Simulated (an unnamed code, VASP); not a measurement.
# Two plane-wave programs on Ca8CO

```
CELL_PARAMETERS angstrom
7.81324 0.00000 0.00000
0.00000 7.81324 0.00000
0.00000 0.00000 20.60939
ATOMIC_POSITIONS crystal
Ca 0.25000 0.25000 0.19409
Ca 0.25000 0.75000 0.19409
Ca 0.75000 0.25000 0.19409
Ca 0.75000 0.75000 0.19409
Ca 0.00000 0.00000 0.32070
Ca 0.00000 0.50000 0.32070
Ca 0.50000 0.00000 0.32070
Ca 0.50000 0.50000 0.32070
C 0.17705 0.75000 0.44685
O 0.32295 0.75000 0.44685
```

Alike in both runs: task single point; functional PBE; k mesh 4 × 4 × 1; occupations gaussian, width 0.1 eV; no spin polarisation.

|  | VASP | unnamed code |
| --- | --- | --- |
| version | VASP 6.6.1 | unnamed code |
| potentials or method | VASP PAW PBE potentials, release 64 (Ca_sv, C, O) | scalar-relativistic, plane waves, PAW |
| plane-wave cutoff (eV) | 520 | 420 |
| valence electrons in the cell | 90 | 90 |

The unnamed code gave:

```
gap on the k mesh at the Fermi level (eV)  : none
rms of the force components (eV/Å)         : 0.422
work function, face that differs most (eV) : 2.82
```

**Question.** What did VASP give for the same quantities?

**Answer.** gap on the k mesh at the Fermi level (eV): none; rms of the force components (eV/Å): 0.659; work function, face that differs most (eV): 2.82.

Atom by atom the forces differ by 0.241 eV/Å (rms over components). A gap of «none» marks a metal or a gap that the smearing closes. The functional is the same, so the differences come from potentials, cutoffs and numerics.

Noted on VASP's run: the standard files for N, O and F lose accuracy on very short bonds.

Run times:

- unnamed code: 25 s of wall time on 4 threads of an Intel Xeon Platinum 8375C (Ice Lake), started by `dft run input.yaml --threads 4 --pin off --max-ram 12288MiB --backend cpu --events-out ev --progress --plain --runs-dir out`.

Each time is that of a single run on a host shared with other jobs, which can slow it. A run may also have computed things that aren't shown. The unnamed code was a development build. These times show the scale of the cost.
